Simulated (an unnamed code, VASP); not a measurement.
## One calculation of CaSe, two programs

```xyz
2
Lattice="0.0000 3.0393 2.7962 3.0393 0.0000 2.7962 3.0393 3.0393 0.0000" Properties=species:S:1:pos:R:3 pbc="T T T"
Ca    0.0000    0.0000    0.0000
Se    3.0393    3.0393    2.7962
```

Alike in both runs: task single point; functional LDA; k mesh 10 × 10 × 10; occupations gaussian, width 0.05 eV; no spin polarisation.

|  | VASP | unnamed code |
| --- | --- | --- |
| version | VASP 6.6.1 | unnamed code |
| potentials or method | VASP PAW LDA potentials, release 64 (Ca_sv, Se) | scalar-relativistic, plane waves, PAW |
| plane-wave cutoff (eV) | 520 | 420 |
| valence electrons in the cell | 16 | 26 |

|  | VASP | unnamed code | unnamed code less VASP |
| --- | --- | --- | --- |
| gap on the k mesh at the Fermi level (eV) | 1.79 | 1.81 | +0.020 |
| least direct gap on the mesh (eV) | 2.65 | 2.66 | +0.014 |
| pressure (GPa) | -2.0 | -2.2 | -0.24 |
| traceless stress, the component that is largest in VASP (GPa) | 5.67 | 5.54 | -0.129 |

LDA's correlation is that of Perdew and Zunger in VASP and of Perdew and Wang (1992) in the unnamed code. VASP's potentials hold 16 valence electrons a cell and the unnamed code's 26, so a difference there can come from the potentials and not from the codes.

Time and hardware:

|  | VASP | unnamed code |
| --- | --- | --- |
| wall time | not given | 2.2 s |
| run on | 1 core | 1 thread |
| processor | Intel Xeon 6975P-C (Granite Rapids) | not recorded |
| launch command | `mpirun -np 1 vasp_std > vasp.out` | `dft run input.yaml --threads 1 --pin off --max-ram 1228MiB --backend cpu --events-out ev --progress --plain --runs-dir out` |

Each run was timed once on a host shared with other jobs, which can slow it. A run may also have computed things that aren't shown. The unnamed code was a development build.
